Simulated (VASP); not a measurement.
Write the native input for VASP 6.6.1 that does the following.

```
Task                   : single point
Functional             : PBE
Potentials or basis    : VASP PAW PBE potentials, release 64 (Cd, Cu, O)
Cutoff                 : 520 eV
k mesh                 : 4 × 4 × 4
Occupations            : gaussian, width 0.2 eV
Spin                   : collinear spin
Starting moments       : [0.0, 0.0, 1.0, 1.0, 0.0] μB
Dipole correction      : no
Further INCAR settings : ALGO = Normal; EDIFF = 1e-06; NBANDS = 38
```

The structure of Cd2Cu2O lies in POSCAR:

```
Cd2Cu2O
1.0
    2.3589824618      1.3619591593      4.0874456070
   -2.3589824618      1.3619591593      4.0874456070
    0.0000000000     -2.7239183186      4.0874456070
Cd Cu O
2 2 1
Direct
    0.3180950611      0.3180950611      0.3180950611
    0.6819049389      0.6819049389      0.6819049389
    0.9000438292      0.9000438292      0.9000438292
    0.0999561708      0.0999561708      0.0999561708
    0.5000000000      0.5000000000      0.5000000000
```

The cell was generated, and may not be a known phase.

One way to write it, as run:

INCAR

```
SYSTEM = Cd2Cu2O
PREC     = Accurate       ! precision mode
ENCUT    = 520            ! plane-wave cutoff, eV
EDIFF    = 1E-6           ! SCF threshold, eV
ISMEAR   = 0              ! smearing method
SIGMA    = 0.2            ! smearing width, eV
LREAL    = .FALSE.        ! projectors in reciprocal space
LASPH    = .TRUE.         ! aspherical terms in the spheres
NELM     = 150            ! most SCF steps
ALGO     = Normal         ! electronic algorithm
ISIF     = 2              ! what is computed and relaxed
LWAVE    = .FALSE.        ! write WAVECAR
LCHARG   = .FALSE.        ! write CHGCAR
ISPIN    = 2              ! spin polarisation
MAGMOM   = 0 0 1 1 0      ! initial moments
LORBIT   = 11             ! projections on sites
LMAXMIX  = 4              ! l up to which the mixer works
GGA      = PE             ! functional
NBANDS   = 38             ! bands
```

KPOINTS

```
Automatic mesh
0
G
  4 4 4
  0 0 0
```

Potentials or basis: VASP PAW PBE potentials, release 64 (Cd, Cu, O).

Command:

```bash
$ cat potpaw_PBE.64/Cd/POTCAR potpaw_PBE.64/Cu/POTCAR potpaw_PBE.64/O/POTCAR > POTCAR
$ mpirun -np 1 vasp_std > vasp.out
```

It gave:

The pressure is 0.3 GPa and the largest force is 0.069 eV/Å. The band gap on the k mesh is zero (filled and empty bands overlap), the net moment is 0.01 μB per cell and the valence electrons inside the program's atomic spheres are Cd 10.36; Cu 9.80; O 4.83.

Caveat: the k points lie up to 0.41 Å⁻¹ apart, too coarse for converged energies and pressures of a metal.

Run time: 52 s on 1 thread of Intel(R) Xeon(R) 6975P-C (Granite Rapids), with other jobs on the host, peak memory 0.31 GiB.
